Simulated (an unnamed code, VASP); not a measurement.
One calculation of Al2GaN3, two programs

```
Al Ga N
1.0
     5.46853    0.00000    0.00000
    -2.73426    4.73588    0.00000
     0.00000    0.00000    5.10316
Al Ga N
4 2 6
Direct
  0.66880 0.00000 0.99725
  0.33120 0.33120 0.99725
  0.00000 0.66880 0.99725
  0.00000 0.00000 0.49864
  0.66667 0.33333 0.49852
  0.33333 0.66667 0.49852
  0.67553 0.00000 0.37155
  0.32447 0.32447 0.37155
  0.00000 0.67553 0.37155
  0.00000 0.00000 0.87386
  0.66667 0.33333 0.88702
  0.33333 0.66667 0.88702
```

Alike in both runs: functional PBE; k mesh 6 × 6 × 6; occupations gaussian, width 0.02 eV; no spin polarisation.

The unnamed code relaxed the structure, and its values are those at the end. VASP's run is a single point on that final structure, the one shown.

```csv
,VASP,unnamed code
version,VASP 6.6.1,unnamed code
potentials or method,"VASP PAW PBE potentials, release 64 (Al, Ga_d, N)","scalar-relativistic, plane waves, PAW"
plane-wave cutoff (eV),520,420
valence electrons in the cell,68,68
```

The unnamed code gave:

| Property | Result |
| --- | --- |
| gap on the k mesh at the Fermi level (eV) | 3.20 |
| least direct gap on the mesh (eV) | 3.20 |
| pressure (GPa) | 0.0 |
| rms of the force components (eV/Å) | 0.001 |

Which values does VASP return?

gap on the k mesh at the Fermi level (eV): 3.21; least direct gap on the mesh (eV): 3.21; pressure (GPa): -0.1; rms of the force components (eV/Å): 0.008.

The functional is the same, so the differences come from potentials, cutoffs and numerics.

Cost of the runs:

|  | unnamed code | VASP |
| --- | --- | --- |
| wall time | 51 s | not given |
| run on | 1 thread | 1 core |
| processor | Arm Neoverse V1 | Intel Xeon 6975P-C (Granite Rapids) |
| launch command | `dft run input.yaml --threads 1 --pin off --max-ram 2560MiB --backend cpu --events-out ev --progress --plain --runs-dir out` | `mpirun -np 1 vasp_std > vasp.out` |

Each run was timed once on a host shared with other jobs, which can slow it. The unnamed code's time covers its whole relaxation, of 2 steps. The unnamed code was a development build.
